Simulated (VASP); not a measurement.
Runs of VASP 6.6.1 on LiF. The structure is that of space group Fm-3m (No. 225), or close to it. The cells are those of the table. 

| task | cell | gap on the mesh (eV) | pressure (GPa) |
| --- | --- | --- | --- |
| single point | a = 2.744 Å, angles 60.0, 60.0, 90.0°, 2 atoms | 9.90 | (a) |
| single point | a = 2.679 Å, angles 60.0, 60.0, 90.0°, 2 atoms | 10.69 | 9.4 |
| single point | a = 2.726 Å, angles 60.0, 60.0, 90.0°, 2 atoms | 10.11 | 3.4 |
| single point | a = 2.646 Å, angles 60.0, 60.0, 90.0°, 2 atoms | 11.11 | (b) |
| relaxation of cell and atoms | relaxed to 10 GPa from a = 2.764 Å, angles 60.0, 60.0, 90.0°, 2 atoms | 10.71 | 10.0 |

Alike in all rows: level LDA; potentials or basis VASP PAW LDA potentials, release 64 (Li_sv, F); no spin polarisation; k mesh 10 × 10 × 10; cutoff (eV) 750; smearing gaussian 0.01 eV.

Problem. Estimate the missing entries.

Solution. (a) 1.4; (b) 14.4.

Caveats: the cell stands under pressure (at least some runs); the cell is relaxed towards a set pressure, so the run minimises the enthalpy, not the energy (at least some runs).

A k mesh can miss the band edges.

Wall times with 2 atoms in the input: LDA single point (4 runs), 5.3 to 16 s each on one MPI rank of Intel Xeon 8481C; LDA cell relaxation, 41 s on one MPI rank of Intel Xeon (Emerald Rapids). Launch command: `mpirun -np 1 vasp_std > vasp.out`. This isn't a like-for-like benchmark. The hosts were shared, so the times are rough.
